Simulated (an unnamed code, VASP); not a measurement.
# Two plane-wave programs on InP

Contents of INCAR:

```
ALGO = Normal ; EDIFF = 1E-7
ENCUT = 520 ; GGA = CA
ISIF = 2 ; ISMEAR = 0
LASPH = T ; LCHARG = F
LREAL = F ; LWAVE = F
NBANDS = 16 ; NELM = 100
PREC = Accurate ; SIGMA = 0.02
```

Contents of KPOINTS:

```
k-points
0
Gamma
  10 10 10
```

The input POSCAR:

```
InP
1.0
    0.0000000000      2.8232720917      2.8232720917
    2.8232720917      0.0000000000      2.8232720917
    2.8232720917      2.8232720917      0.0000000000
In P
1 1
Direct
    0.0000000000      0.0000000000      0.0000000000
    0.7500000000      0.7500000000      0.7500000000
```

Input for the unnamed code:

```yaml
crystal:
  lattice:
    - [0.0, 2.8232720917, 2.8232720917]
    - [2.8232720917, 0.0, 2.8232720917]
    - [2.8232720917, 2.8232720917, 0.0]
  atoms:
    - { symbol: In, position: [0.0, 0.0, 0.0] }
    - { symbol: P, position: [0.75, 0.75, 0.75] }
basis:
  ecutwfc: 420
kpoints:
  mp_grid: { grid: [10, 10, 10] }
hamiltonian:
  xc: lda
  pseudopotentials: { kind: paw, paw: { folder: soft_1 } }
scf:
  occupations: { method: gaussian, width: 0.02 }
output:
  forces: true
  stress: true
  eigenvalues: true
```

Alike in both runs: task single point; functional LDA; k mesh 10 × 10 × 10; occupations gaussian, width 0.02 eV; no spin polarisation.

|  | VASP | unnamed code |
| --- | --- | --- |
| version | VASP 6.6.1 | unnamed code |
| potentials or method | VASP PAW LDA potentials, release 64 (In_d, P), cutoff 520 eV | scalar-relativistic, plane waves, PAW |
| valence electrons in the cell | 18 | 18 |

The unnamed code gave:

| Quantity | Value |
| --- | --- |
| gap on the k mesh at the Fermi level (eV) | 1.08 |
| least direct gap on the mesh (eV) | 1.08 |
| pressure (GPa) | 8.3 |

Which values does VASP return?

gap on the k mesh at the Fermi level (eV): 1.11; least direct gap on the mesh (eV): 1.11; pressure (GPa): 8.4.

LDA's correlation is that of Perdew and Zunger in VASP and of Perdew and Wang (1992) in the unnamed code.

Cost of the runs:

|  | unnamed code | VASP |
| --- | --- | --- |
| wall time | 1.1 s | not given |
| run on | 4 threads | 1 core |
| processor | Intel Xeon Platinum 8375C (Ice Lake) | Intel Xeon 8259CL |
| launch command | `dft run input.yaml --threads 4 --pin off --max-ram 10240MiB --backend cpu --events-out ev --progress --plain --runs-dir out` | `mpirun -np 1 vasp_std > vasp.out` |

Each time is that of a single run on a shared host, so it is rough. A time includes anything else that the run computed. The unnamed code was a development build. These times show the scale of the cost.
